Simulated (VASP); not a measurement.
**CaO: single point with HSE06**

The system is CaO.

```
CELL_PARAMETERS angstrom
0.00000 2.57284 2.60673
2.57284 0.00000 2.60673
2.57284 2.57284 0.00000
ATOMIC_POSITIONS crystal
Ca 0.00000 0.00000 0.00000
O 0.25000 0.25000 0.25000
```

This cell differs from its parent crystal: biaxial xy strain -1.3%.

| Item | Value |
| --- | --- |
| Program | VASP 6.6.1 |
| Task | single point |
| Functional | HSE06 |
| Potentials or basis | VASP PAW PBE potentials, release 64 (Ca_sv, O) |
| Cutoff | 520 eV |
| k mesh | 6 × 6 × 6 |
| Occupations | gaussian, width 0.01 eV |
| Spin | no spin polarisation |
| Dipole correction | no |
| Grid for exact exchange (PRECFOCK) | Normal |
| Further INCAR settings | ALGO = Normal; EDIFF = 1e-06; NBANDS = 15 |
| Share of exact exchange | 0.25 |
| Screening parameter | 0.2079 1/Å |

```json
{
 "Pressure": "2.9 GPa",
 "Band gap on the k mesh": "4.80 eV (least direct gap 5.48 eV)"
}
```

Stress tensor (GPa, compression positive):
```
3.00 0.00 0.00
0.00 3.00 0.00
0.00 0.00 2.82
```

Levels at points of the mesh, in eV from the valence-band top:
```tsv
k point	band 5	band 6	band 7	band 8	band 9	band 10	band 11	band 12
(0.00, 0.00, 0.00)	-16.29	-0.70	-0.68	-0.68	4.80	10.16	10.27	11.89
(0.50, 0.00, 0.00)	-15.42	-1.08	-0.42	-0.39	7.93	9.94	10.02	10.05
(0.50, 0.50, 0.00)	-15.14	-1.57	0.00	0.00	6.53	8.49	11.47	11.72
(0.50, 0.00, 0.50)	-15.17	-1.56	-0.03	-0.02	6.58	8.52	11.46	11.70
```

It took 2.1 h on 1 thread of AMD EPYC 7R43 64-Core Processor (Zen 3), with other jobs on the host, peak memory 0.24 GiB.

Caveat: the cell differs from its parent crystal (biaxial xy strain -1.3%); the structure was generated, so it needn't be the stable form of CaO; the PAW data sets were made with another functional, which shifts forces and pressure a little. A k mesh can miss the band edges.
